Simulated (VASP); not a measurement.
Set up this calculation in VASP 6.6.1, as the native input.

| Item | Value |
| --- | --- |
| Task | single point |
| Functional | LDA |
| Potentials or basis | VASP PAW LDA potentials, release 64 (Mn_pv, O) |
| Cutoff | 520 eV |
| k mesh | 11 × 11 × 6 |
| Occupations | fermi-dirac, width 0.03 eV |
| Spin | collinear spin, ferromagnetic start |
| Starting moments | [4.0, 0.0, 0.0] μB |
| Dipole correction | no |
| Further INCAR settings | ALGO = Normal; EDIFF = 1e-07; NBANDS = 24 |

The structure of MnO2 lies in POSCAR:

```
MnO2
1.0
    2.9665530707      0.0000000000      0.0000000000
   -1.4832765353      2.5691103209      0.0000000000
    0.0000000000      0.0000000000      4.7785215322
Mn O
1 2
Direct
    0.0000000000      0.0000000000      0.5000000000
    0.6666666667      0.3333333333      0.2937074300
    0.3333333333      0.6666666667      0.7062925700
```

One way to write it, as run:

INCAR

```
SYSTEM = MnO2
  PREC = Accurate
  ENCUT = 520
  EDIFF = 1E-7
  ISMEAR = -1
  SIGMA = 0.03
  LREAL = .False.
  LASPH = .True.
  NELM = 150
  ALGO = Normal
  ISIF = 2
  LWAVE = .False.
  LCHARG = .False.
  ISPIN = 2
  MAGMOM = 4 0 0
  LORBIT = 11
  LMAXMIX = 4
  NBANDS = 24
```

KPOINTS

```
Automatic mesh
0
Gamma
  11 11 6
  0 0 0
```

Potentials or basis: VASP PAW LDA potentials, release 64 (Mn_pv, O).

The run is started by

```bash
$ cat potpaw_LDA.64/Mn_pv/POTCAR potpaw_LDA.64/O/POTCAR > POTCAR
$ mpirun -np 1 vasp_std > vasp.out
```

Results of the run:

The pressure is -24.1 GPa. The largest force is 1.790 eV/Å and the band gap on the k mesh is 0.70 eV (least direct gap 0.77 eV). The net moment is 3.00 μB per cell and the site moments are Mn +2.89; O +0.01 μB. The valence electrons inside the program's atomic spheres are Mn 11.54; O 4.90.

Caveat: the stress differs along the axes, from -28 to -17 GPa; a cell with one magnetic atom can't hold antiferromagnetic order, which such compounds often take; forces of over 1 eV/Å act on the atoms, so gaps and moduli don't describe the material at rest.

Wall time 65 s on 1 thread of AMD EPYC 9R45 96-Core Processor (Zen 5), on a shared host, peak memory 0.19 GiB.
